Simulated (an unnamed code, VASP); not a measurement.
## One calculation of GaN, two programs

```
Ga N
1.0
     3.18002    0.00000    0.00000
    -1.59001    2.75398    0.00000
     0.00000    0.00000   21.40000
Ga N
1 1
Direct
  0.33333 0.66667 0.65747
  0.66667 0.33333 0.65855
```

Alike in both runs: task single point; functional PBEsol; dispersion D3(BJ); k mesh 12 × 12 × 1; occupations gaussian, width 0.04 eV; no spin polarisation.

```csv
,VASP,unnamed code
version,VASP 6.6.1,unnamed code
potentials or method,"VASP PAW PBE potentials, release 64 (Ga_d, N)","scalar-relativistic, plane waves, PAW"
plane-wave cutoff (eV),520,420
valence electrons in the cell,18,18
```

The unnamed code gave:

```
gap on the k mesh at the Fermi level (eV) : 2.34
least direct gap on the mesh (eV)         : 2.58
rms of the force components (eV/Å)        : 0.049
```

Estimate VASP's values.

gap on the k mesh at the Fermi level (eV): 2.35; least direct gap on the mesh (eV): 2.60; rms of the force components (eV/Å): 0.050.

VASP's potentials were made for PBE, not for PBEsol, and the unnamed code warns of the same on its side. Atom by atom the forces differ by 0.001 eV/Å (rms over components). The unnamed code's warnings: xc potential rough in thin density.

How long it took:

- unnamed code: 4.2 s of wall time on 2 threads of an Intel Xeon Platinum 8259CL (Skylake/Cascade Lake), started by `dft run input.yaml --threads 2 --pin off --max-ram 5120MiB --backend cpu --events-out ev --progress --plain --runs-dir out`.

Each time is that of a single run on a host shared with other jobs, which can slow it. A time includes anything else that the run computed. The unnamed code was a development build.
